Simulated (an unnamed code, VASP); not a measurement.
**Two plane-wave programs on CaO**

INCAR

```
  PREC = Accurate
  ENCUT = 600
  EDIFF = 1E-6
  ISMEAR = -1
  SIGMA = 0.05
  LREAL = F
  LASPH = T
  NELM = 120
  ALGO = Normal
  ISIF = 2
  LWAVE = F
  LCHARG = F
  GGA = PS
  NBANDS = 15
  GGA_COMPAT = F
```

File KPOINTS:

```
Automatic mesh
0
Gamma
  8 8 8
```

The input POSCAR:

```
CaO
1.0
    0.0240355570      2.4035556960      2.4035556960
    2.4035556960      0.0240355570      2.4035556960
    2.4275912530      2.4275912530      0.0000000000
Ca O
1 1
Direct
    0.0000000000      0.0000000000      0.0000000000
    0.5000000000      0.5000000000      0.5000000000
```

input.yaml

```yaml
crystal:
  lattice:
    - [0.024035557, 2.403555696, 2.403555696]
    - [2.403555696, 0.024035557, 2.403555696]
    - [2.427591253, 2.427591253, 0.0]
  atoms:
    - { symbol: Ca, position: [0.0, 0.0, 0.0] }
    - { symbol: O, position: [0.5, 0.5, 0.5] }
hamiltonian:
  xc: pbesol
  pseudopotentials: { kind: paw }
kpoints:
  mp_grid: { grid: [8, 8, 8] }
  band_path:
    path:
      - [[0.0, 0.0, 0.0], [0.3725125, -0.3725125, 0.0], [0.250025, -0.495, -0.244975], [0.0, -0.5, -0.5], [0.25, -0.25, -0.5], [0.5, 0.0, 0.0], [0.6274875, 0.3725125, 0.0], [0.5, 0.5, 0.0], [0.0, 0.0, 0.0], [-0.3775125, -0.3775125, -0.755025], [0.0, 0.0, -0.5], [0.25, -0.25, -0.5]]
      - [[-0.250025, -0.505, -0.755025], [-0.3775125, -0.3775125, -0.755025]]
      - [[0.3775125, 0.3775125, -0.244975], [0.5, 0.5, 0.0]]
    npoints: 14
scf:
  occupations: { method: fermi_dirac, width: 0.05 }
  n_extra_bands: 6
output:
  forces: true
  stress: true
  eigenvalues: true
  fatbands: false
```

Alike in both runs: functional PBEsol; k mesh 8 × 8 × 8; occupations fermi-dirac, width 0.05 eV; no spin polarisation.

```csv
,VASP,unnamed code
version,VASP 6.6.1,unnamed code
potentials or method,"VASP PAW PBE potentials, release 64 (Ca_sv, O)",unnamed-code PAW
plane-wave cutoff (eV),600,420
valence electrons in the cell,16,16
task,single point,band structure
```

```csv
,VASP,unnamed code,unnamed code less VASP
gap on the k mesh at the Fermi level (eV),3.50,3.52,+0.021
least direct gap on the mesh (eV),3.86,3.88,+0.019
pressure (GPa),-2.3,-2.7,-0.48
"traceless stress, the component that is largest in VASP (GPa)",-1.53,-1.54,-0.011
```

VASP's potentials were made for PBE, not for PBEsol.

How long it took:

- unnamed code: 2.8 s of wall time on 1 thread of an Intel Xeon at 2.3 GHz, started by `dft run input.yaml --threads 1 --pin off --max-ram 3584MiB --backend cpu --events-out ev --progress --plain --runs-dir out`.

Each time is that of a single run on a shared host, so it is rough. A run may also have computed things that aren't shown. The unnamed code was a development build.
